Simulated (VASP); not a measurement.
# CoSi2 (Fm-3m) in VASP: a series of runs

The runs below take CoSi2 through single point, with LDA.

Program: VASP 6.6.1. These are calculated values, not measurements. Logs are shortened: lines on timing, memory, paths and dates and some standing lists are left out, and cuts for length are marked.

**1. The cell of the first run**

Symmetry: Fm-3m, No. 225, cubic system. The conventional cell has a = 5.356 Å, b = 5.356 Å, c = 5.356 Å, α = 90.00°, β = 90.00°, γ = 90.00°. Co (site symmetry m-3m) has 8 Si at 2.32 Å within 3.1 Å. Si (site symmetry -43m) has 4 Co at 2.32 Å and 6 Si at 2.68 Å within 3.1 Å.

**2. Single point, LDA, collinear spin, ferromagnetic start**

INCAR

```
PREC     = Accurate       # precision mode
ENCUT    = 600            # plane-wave cutoff, eV
EDIFF    = 1E-6           # SCF threshold, eV
ISMEAR   = 1              # smearing method
SIGMA    = 0.5            # smearing width, eV
LREAL    = False          # projectors in reciprocal space
LASPH    = True           # aspherical terms in the spheres
NELM     = 200            # most SCF steps
ALGO     = Normal         # electronic algorithm
ISIF     = 2              # what is computed and relaxed
LWAVE    = False          # write WAVECAR
LCHARG   = False          # write CHGCAR
ISPIN    = 2              # spin polarisation
MAGMOM   = 2.5 0 0        # initial moments
LORBIT   = 11             # projections on sites
LMAXMIX  = 4              # l up to which the mixer works
NBANDS   = 20             # bands
GGA_COMPAT= False
```

KPOINTS

```
regular mesh
0
Gamma
  9 9 9
```

POSCAR

```
CoSi2
1.0
    3.7872640000      0.0000000000      0.0000000000
    1.8936320000      3.2798668348      0.0000000000
    1.8936320000      1.0932889449      3.0922881071
Co Si
1 2
Direct
    0.0000000000      0.0000000000      0.0000000000
    0.2500000000      0.2500000000      0.2500000000
    0.7500000000      0.7500000000      0.7500000000
```

Potentials or basis: VASP PAW LDA potentials, release 64 (Co, Si).

The run is started by

```console
$ cat potpaw_LDA.64/Co/POTCAR potpaw_LDA.64/Si/POTCAR > POTCAR
$ mpirun -np 1 vasp_std > vasp.out
```

OUTCAR:

```text
PREC = Accurate
   ENCUT = 600
   EDIFF = 1E-6
   ISMEAR = 1
   LREAL = False
   LASPH = True
   NELM = 200
   ISIF = 2
   ISPIN = 2
   LORBIT = 11

 ion  position               nearest neighbor table
   1  0.000  0.000  0.000-   3 2.32   2 2.32   2 2.32   3 2.32   3 2.32   2 2.32   3 2.32   2 2.32

   2  0.250  0.250  0.250-   1 2.32   1 2.32   1 2.32   1 2.32   3 2.68   3 2.68   3 2.68   3 2.68
                             3 2.68   3 2.68
   3  0.750  0.750  0.750-   1 2.32   1 2.32   1 2.32   1 2.32   2 2.68   2 2.68   2 2.68   2 2.68
                             2 2.68   2 2.68

  LATTYP: Found a face centered cubic cell.
 ALAT       =     5.3560001130

  Lattice vectors:

 A1 = (   3.7872640000,   0.0000000000,   0.0000000000)
 A2 = (   1.8936320000,   3.2798668348,   0.0000000000)
 A3 = (   1.8936320000,   1.0932889449,   3.0922881071)

Analysis of symmetry for initial positions (statically):
=====================================================================
 Subroutine PRICEL returns:
 Original cell was already a primitive cell.

 Routine SETGRP: Setting up the symmetry group for a
 face centered cubic supercell.

 Subroutine GETGRP returns: Found 48 space group operations
 (whereof 48 operations were pure point group operations)
 out of a pool of 48 trial point group operations.

The static configuration has the point symmetry O_h .

Analysis of symmetry for dynamics (positions and initial velocities):
=====================================================================
 Subroutine PRICEL returns:
 Original cell was already a primitive cell.

 Routine SETGRP: Setting up the symmetry group for a
 face centered cubic supercell.

 Subroutine GETGRP returns: Found 48 space group operations
 (whereof 48 operations were pure point group operations)
 out of a pool of 48 trial point group operations.

The dynamic configuration has the point symmetry O_h .

Analysis of structural, dynamic, and magnetic symmetry:
=====================================================================
 Subroutine PRICEL returns:
 Original cell was already a primitive cell.

 Routine SETGRP: Setting up the symmetry group for a
 face centered cubic supercell.

 Subroutine GETGRP returns: Found 48 space group operations
 (whereof 48 operations were pure point group operations)
 out of a pool of 48 trial point group operations.

The overall configuration has the point symmetry O_h .

 Subroutine INISYM returns: Found 48 space group operations
 (whereof 48 operations are pure point group operations),
 and found     1 'primitive' translations

----------------------------------------------------------------------------------------

                                     Primitive cell

  volume of cell :      38.4115

  direct lattice vectors                    reciprocal lattice vectors
     3.787264000  0.000000000  0.000000000     0.264042855 -0.152445214 -0.107795044
     1.893632000  3.279866835  0.000000000     0.000000000  0.304890427 -0.107795044
     1.893632000  1.093288945  3.092288107     0.000000000  0.000000000  0.323385133

  length of vectors
     3.787264000  3.787264000  3.787264000     0.323385133  0.323385133  0.323385133

  position of ions in fractional coordinates (direct lattice)
     0.000000000  0.000000000  0.000000000
     0.250000000  0.250000000  0.250000000
     0.750000000  0.750000000  0.750000000

  ion indices of the primitive-cell ions
   primitive index   ion index
                 1           1
                 2           2
                 3           3

----------------------------------------------------------------------------------------

 KPOINTS: regular mesh

Automatic generation of k-mesh.
 Grid dimensions read from file:
 generate k-points for:    9    9    9

 Generating k-lattice:

  Cartesian coordinates                     Fractional coordinates (reciprocal lattice)
     0.029338095 -0.016938357 -0.011977227     0.111111111  0.000000000  0.000000000
     0.000000000  0.033876714 -0.011977227     0.000000000  0.111111111  0.000000000
     0.000000000  0.000000000  0.035931681     0.000000000  0.000000000  0.111111111

  Length of vectors
     0.035931681  0.035931681  0.035931681

  Shift w.r.t. Gamma in fractional coordinates (k-lattice)
     0.000000000  0.000000000  0.000000000

 Subroutine IBZKPT returns following result:
 ===========================================

 Found     35 irreducible k-points:

 Following reciprocal coordinates:
            Coordinates               Weight
  0.000000  0.000000  0.000000      1.000000
  0.111111 -0.000000  0.000000      8.000000
  0.222222  0.000000 -0.000000      8.000000
  0.333333 -0.000000 -0.000000      8.000000
  0.444444  0.000000 -0.000000      8.000000
  0.111111  0.111111 -0.000000      6.000000
[... 16 lines left out ...]
 -0.333333  0.333333  0.000000     12.000000
  0.444444  0.444444  0.000000      6.000000
 [... further k-points ...]
   k-points           NKPTS =     35   k-points in BZ     NKDIM =     35   number of bands    NBANDS=     20
   number of dos      NEDOS =    301   number of ions     NIONS =      3
   total plane-waves  NPLWV =  27000
   dimension x,y,z NGX =    30 NGY =   30 NGZ =   30
   dimension x,y,z NGXF=    60 NGYF=   60 NGZF=   60
   ions per type =               1   2
   NGX,Y,Z   is equivalent  to a cutoff of  13.17, 13.17, 13.17 a.u.
   NGXF,Y,Z  is equivalent  to a cutoff of  26.34, 26.34, 26.34 a.u.
 SYSTEM =  unknown system
   PREC   = accura    normal or accurate (medium, high low for compatibility)
   ISTART =      0    job   : 0-new  1-cont  2-samecut
   ICHARG =      2    charge: 1-file 2-atom 10-const
   ISPIN  =      2    spin polarized calculation?
   LNONCOLLINEAR =      F non collinear calculations
   LSORBIT =      F    spin-orbit coupling
   LASPH  =      T    aspherical Exc in radial PAW
   ENCUT  =  600.0 eV  44.10 Ry    6.64 a.u.   7.56  7.56  7.56*2*pi/ulx,y,z
   NELM   =    200;   NELMIN=  2; NELMDL= -5     # of ELM steps
   EDIFF  = 0.1E-05   stopping-criterion for ELM
   LREAL  =      F    real-space projection
   EDIFFG = 0.1E-04   stopping-criterion for IOM
   NSW    =      0    number of steps for IOM
   IBRION =     -1    ionic relax: 0-MD 1-quasi-New 2-CG
   NFREE  =      0    steps in history (QN), initial steepest desc. (CG)
   ISIF   =      2    stress and relaxation
   ISYM   =      2    0-nonsym 1-usesym 2-fastsym
   POTIM  = 0.5000    time-step for ionic-motion
   TEBEG  =    0.0;   TEEND  =   0.0 temperature during run
   PSTRESS=    0.0 pullay stress
   NELECT =      17.0000    total number of electrons
   NUPDOWN=      -1.0000    fix difference up-down
   EMIN   =  10.00;   EMAX   =-10.00  energy-range for DOS
   EFERMI =   0.00;   METHOD = LEGACY
   ISMEAR =     1;   SIGMA  =   0.50  broadening in eV -4-tet -1-fermi 0-gaus
   EFERMI_NEDOS =   21; number of points for ismear=-14 and -15
   IALGO  =     38    algorithm
   IMIX   =      4    mixing-type and parameters
     AMIX     =   0.40;   BMIX     =  1.00
     AMIX_MAG =   1.60;   BMIX_MAG =  1.00
  volume/ion in A,a.u.               =      12.80        86.40
  Fermi-wavevector in a.u.,A,eV,Ry     =   1.247586  2.357596 21.177078  1.556471
  Thomas-Fermi vector in A             =   2.381712
   LORBIT       =     11    0 simple, 1 ext, 2 COOP (PROOUT), +10 PAW based schemes
   GGA     = CA    functional components
   LHFCALC =     F    Hartree Fock is set to
   AEXX    =    0.0000 exact exchange contribution
   IVDW    =     0    specifies the selected vdW correction
   LEPSILON=     F    determine dielectric tensor
   LRPA    =     F    only Hartree local field effects (RPA)
 spin polarized calculation
 Methfessel and Paxton  Order N= 1 SIGMA  =   0.50
  energy-cutoff  :      600.00
  volume of cell :       38.41
 maximum number of plane-waves:      1299
   NGX = 15   NGY = 15   NGZ = 15

 number of electron      17.0000005 magnetization       0.0014083

 number of electron      17.0000005 magnetization      -0.0000041

 Free energy of the ion-electron system (eV)
  ---------------------------------------------------
  ext. energy  EPLUGINS =         0.00000000
  ---------------------------------------------------
  free energy    TOTEN  =       -21.87653840 eV

  energy without entropy =      -21.88884254  energy(sigma->0) =      -21.88063978

 E-fermi :   9.9806     XC(G=0): -11.9090

 val. band max:        9.9298471973   @ k =  -0.2222   0.1111   0.0000
 cond. band min:       9.9925243116   @ k =   0.3333   0.1111  -0.0000
 fundamental gap:      0.0626771143
 Fermi energy:         9.9805754610

 spin component 1

 k-point     1 :       0.0000    0.0000    0.0000
  band No.  band energies     occupation
      1      -3.0790      1.00000
      2       5.9042      1.00000
      3       5.9042      1.00000
      4       5.9042      1.00000
      5       8.0912      1.00000
      6       8.0912      1.00000
[... 12 lines left out ...]
     19      20.3860      0.00000
[... 513 lines left out ...]
      4       6.3388      1.00000
      5       6.3388      1.00000
      6       8.1020      1.00000
[... 12 lines left out ...]
     19      25.0365      0.00000
     20      25.0365      0.00000

 [... further k-points ...]

 spin component 2

 k-point     1 :       0.0000    0.0000    0.0000
  band No.  band energies     occupation
      1      -3.0791      1.00000
      2       5.9041      1.00000
      3       5.9041      1.00000
      4       5.9041      1.00000
      5       8.0912      1.00000
      6       8.0912      1.00000
[... 12 lines left out ...]
     19      20.3859      0.00000
[... 513 lines left out ...]
      4       6.3388      1.00000
      5       6.3388      1.00000
      6       8.1020      1.00000
[... 12 lines left out ...]
     19      25.0365      0.00000
     20      25.0365      0.00000

 [... further k-points ...]

------------------------ aborting loop because EDIFF is reached ----------------------------------------

  FORCE on cell =-STRESS in cart. coord.  units (eV):
  Direction    XX          YY          ZZ          XY          YZ          ZX
  --------------------------------------------------------------------------------------
  -------------------------------------------------------------------------------------
  Total       -2.0012716     -2.0012716     -2.0012716     -0.0000000      0.0000000      0.0000000
  in kB      -83.4747017    -83.4747017    -83.4747017     -0.0000000      0.0000000      0.0000000
  external PRESSURE =     -83.4747017 kB  Pullay stress =       0.0000000 kB

 VOLUME and BASIS-vectors are now :
 -----------------------------------------------------------------------------
  energy-cutoff  :      600.00
  volume of cell :       38.41
      direct lattice vectors                 reciprocal lattice vectors
     3.787264000  0.000000000  0.000000000     0.264042855 -0.152445214 -0.107795044
     1.893632000  3.279866835  0.000000000     0.000000000  0.304890427 -0.107795044
     1.893632000  1.093288945  3.092288107     0.000000000  0.000000000  0.323385133

 POSITION                                       TOTAL-FORCE (eV/Angst)
 -----------------------------------------------------------------------------------
      0.00000      0.00000      0.00000        -0.000000      0.000000      0.000000
      1.89363      1.09329      0.77307         0.000000     -0.000000     -0.000000
      5.68090      3.27987      2.31922        -0.000000      0.000000     -0.000000
 -----------------------------------------------------------------------------------
    total drift:                               -0.000000      0.000000      0.000000

  FREE ENERGIE OF THE ION-ELECTRON SYSTEM (eV)
  ---------------------------------------------------
  free  energy   TOTEN  =       -21.8765384032 eV

  energy  without entropy=      -21.8888425410  energy(sigma->0) =      -21.88063978

 total charge

# of ion       s       p       d       tot
------------------------------------------
    1        0.542   0.716   7.622   8.881
    2        0.724   0.878   0.000   1.602
    3        0.724   0.878   0.000   1.602
--------------------------------------------------
tot          1.991   2.472   7.622  12.085

 magnetization (x)

# of ion       s       p       d       tot
------------------------------------------
    1       -0.000  -0.000  -0.000  -0.000
    2        0.000   0.000   0.000   0.000
    3        0.000   0.000   0.000   0.000
--------------------------------------------------
tot          0.000  -0.000  -0.000  -0.000
```

Wall time 80 s (1 thread of Intel Xeon 8481C, shared host); peak memory 0.19 GiB.

Results:

```
Free energy                                           : -21.8765 eV
Pressure                                              : -8.3 GPa
Net moment                                            : 0.00 μB per cell
Valence electrons inside the program's atomic spheres : Co 8.88; Si 1.60
```

Caveat: the cell stands under tension; the moments typed at the start vanished in this run.

**3. Single point, LDA, collinear spin, ferromagnetic start**

INCAR

```
ALGO = Normal
EDIFF = 1E-6
ENCUT = 600
GGA = CA
GGA_COMPAT = False
ISIF = 2
ISMEAR = 1
ISPIN = 2
LASPH = True
LCHARG = True
LELF = True
LMAXMIX = 4
LORBIT = 11
LREAL = False
LVHAR = True
LWAVE = False
MAGMOM = 2.5 0 0
NBANDS = 20
NELM = 200
PREC = Accurate
SIGMA = 0.3
```

KPOINTS

```
k-points
0
Gamma
  9 9 9
```

POSCAR is that of step 2.

Potentials or basis: VASP PAW LDA potentials, release 64 (Co, Si).

The run is started by

```console
$ cat potpaw_LDA.64/Co/POTCAR potpaw_LDA.64/Si/POTCAR > POTCAR
$ mpirun -np 1 vasp_std > vasp.out
```

Wall time 74 s (1 thread of Intel Xeon 8481C, shared host); peak memory 0.19 GiB.

The run converged. Its results:

```
Free energy                                           : -21.8798 eV
Pressure                                              : -8.3 GPa
Net moment                                            : 0.00 μB per cell
Valence electrons inside the program's atomic spheres : Co 8.88; Si 1.60
```

Levels at points of the mesh, in eV from the Fermi level:
Spin up:
```
           k point  band 6  band 7  band 8  band 9  band 10  band 11  band 12  band 13
(0.00, 0.00, 0.00)   -1.88    0.70    3.44    3.44     3.44     3.49     3.49     3.49
```
Spin down:
```
           k point  band 5  band 6  band 7  band 8  band 9  band 10  band 11  band 12  band 13  band 14
(0.00, 0.00, 0.00)   -1.88   -1.88    0.70    3.44    3.44     3.44     3.49     3.49     3.49     5.65
```

Caveat: the cell stands under tension; the moments typed at the start vanished in this run.

**4. Single point, LDA, collinear spin, ferromagnetic start**

INCAR

```
SYSTEM = CoSi2
ALGO     = Normal         ! electronic algorithm
EDIFF    = 1E-6           ! SCF threshold, eV
ENCUT    = 600            ! plane-wave cutoff, eV
GGA      = CA             ! functional
GGA_COMPAT= .FALSE.      
ISIF     = 2              ! what is computed and relaxed
ISMEAR   = 1              ! smearing method
ISPIN    = 2              ! spin polarisation
LASPH    = .TRUE.         ! aspherical terms in the spheres
LCHARG   = .FALSE.        ! write CHGCAR
LMAXMIX  = 4              ! l up to which the mixer works
LORBIT   = 11             ! projections on sites
LREAL    = .FALSE.        ! projectors in reciprocal space
LWAVE    = .FALSE.        ! write WAVECAR
MAGMOM   = 2.5 0 0        ! initial moments
NBANDS   = 20             ! bands
NELM     = 200            ! most SCF steps
PREC     = Accurate       ! precision mode
SIGMA    = 0.2            ! smearing width, eV
```

KPOINTS

```
k-points
0
G
  9 9 9
  0 0 0
```

POSCAR is that of step 3.

The run is started by

```console
$ cat potpaw_LDA.64/Co/POTCAR potpaw_LDA.64/Si/POTCAR > POTCAR
$ mpirun -np 1 vasp_std > vasp.out
```

Wall time 63 s (1 thread of Intel Xeon 8481C, shared host); peak memory 0.19 GiB.

It converged, with:

* Free energy: -21.8798 eV
* Pressure: -8.2 GPa
* Net moment: 0.00 μB per cell
* Valence electrons inside the program's atomic spheres: Co 8.88; Si 1.60

Levels at points of the mesh, in eV from the Fermi level:
Spin up:
| k point | band 6 | band 7 | band 8 | band 9 | band 10 | band 11 | band 12 | band 13 |
| --- | --- | --- | --- | --- | --- | --- | --- | --- |
| (0.00, 0.00, 0.00) | -1.87 | 0.71 | 3.45 | 3.45 | 3.45 | 3.50 | 3.50 | 3.50 |
Spin down:
| k point | band 5 | band 6 | band 7 | band 8 | band 9 | band 10 | band 11 | band 12 | band 13 | band 14 |
| --- | --- | --- | --- | --- | --- | --- | --- | --- | --- | --- |
| (0.00, 0.00, 0.00) | -1.87 | -1.87 | 0.71 | 3.45 | 3.45 | 3.45 | 3.50 | 3.50 | 3.50 | 5.66 |

Caveat: the cell stands under tension; the moments typed at the start vanished in this run.

**5. Single point, LDA, collinear spin, ferromagnetic start**

INCAR

```
SYSTEM = CoSi2
PREC     = Accurate       ! precision mode
ENCUT    = 600            ! plane-wave cutoff, eV
EDIFF    = 1E-6           ! SCF threshold, eV
ISMEAR   = 1              ! smearing method
SIGMA    = 0.1            ! smearing width, eV
LREAL    = .FALSE.        ! projectors in reciprocal space
LASPH    = .TRUE.         ! aspherical terms in the spheres
NELM     = 200            ! most SCF steps
ALGO     = Normal         ! electronic algorithm
ISIF     = 2              ! what is computed and relaxed
LWAVE    = .FALSE.        ! write WAVECAR
LCHARG   = .TRUE.         ! write CHGCAR
ISPIN    = 2              ! spin polarisation
MAGMOM   = 2.5 0 0        ! initial moments
LORBIT   = 11             ! projections on sites
LMAXMIX  = 4              ! l up to which the mixer works
GGA      = CA             ! functional
LELF     = .TRUE.         ! ELF
LVHAR    = .TRUE.       
NBANDS   = 20             ! bands
GGA_COMPAT= .FALSE.
```

KPOINTS

```
Automatic mesh
0
G
  9 9 9
  0 0 0
```

POSCAR is that of step 4.

The run is started by

```console
$ cat potpaw_LDA.64/Co/POTCAR potpaw_LDA.64/Si/POTCAR > POTCAR
$ mpirun -np 1 vasp_std > vasp.out
```

Run time: 59 s. Hardware: 1 thread of Intel Xeon 8481C, shared host; peak memory 0.19 GiB.

It converged, with:

| Item | Value |
| --- | --- |
| Free energy | -21.8792 eV |
| Pressure | -8.2 GPa |
| Net moment | 0.00 μB per cell |
| Valence electrons inside the program's atomic spheres | Co 8.88; Si 1.60 |

Levels at points of the mesh, in eV from the Fermi level:
Spin up:
| k point | band 7 | band 8 | band 9 | band 10 | band 11 | band 12 |
| --- | --- | --- | --- | --- | --- | --- |
| (0.00, 0.00, 0.00) | 0.72 | 3.46 | 3.46 | 3.46 | 3.52 | 3.52 |
Spin down:
```
           k point  band 5  band 6  band 7  band 8  band 9  band 10  band 11  band 12  band 13  band 14
(0.00, 0.00, 0.00)   -1.85   -1.85    0.72    3.46    3.46     3.46     3.52     3.52     3.52     5.68
```

Caveat: the cell stands under tension; the moments typed at the start vanished in this run.
